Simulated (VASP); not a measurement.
Here is a VASP 6.6.1 calculation.

File INCAR:

```
SYSTEM = Sc2GaS
  PREC = Accurate
  ENCUT = 520
  EDIFF = 1E-7
  ISMEAR = 0
  SIGMA = 0.1
  LREAL = .False.
  LASPH = .True.
  NELM = 100
  ALGO = Normal
  ISIF = 2
  LWAVE = .False.
  LCHARG = .False.
  GGA = PE
  NBANDS = 28
```

KPOINTS

```
regular mesh
0
Gamma
  4 4 4
  0 0 0
```

File POSCAR:

```
Sc2GaS
1.0
    3.7992482235      0.0000000000      0.0000000000
    0.0000000000      3.7992482235      0.0000000000
    0.0000000000      0.0000000000      7.1182421023
Sc Ga S
2 1 1
Direct
    0.5000000000      0.0000000000      0.2292646394
    0.0000000000      0.5000000000      0.7707353606
    0.0000000000      0.0000000000      0.5000000000
    0.5000000000      0.5000000000      0.0000000000
```

Potentials or basis: VASP PAW PBE potentials, release 64 (Sc_sv, Ga_d, S).

Run with:

```console
$ cat potpaw_PBE.64/Sc_sv/POTCAR potpaw_PBE.64/Ga_d/POTCAR potpaw_PBE.64/S/POTCAR > POTCAR
$ mpirun -np 1 vasp_std > vasp.out
```

(1) Predict the largest force.

(2) What does it give for the band gap on the k mesh?

(3) What does it give for the pressure?

Answers

(1) 0.029 eV/Å.

(2) zero (an odd number of electrons rules out a gap without spin polarisation).

(3) 0.2 GPa.

Caveat: the k points lie up to 0.41 Å⁻¹ apart, too coarse for converged energies and pressures of a metal.

The PBE single point behind this (4 atoms in its input) took 65 s of wall time on one MPI rank of AMD EPYC (Zen 3). The host was shared with other jobs, which can slow a run.
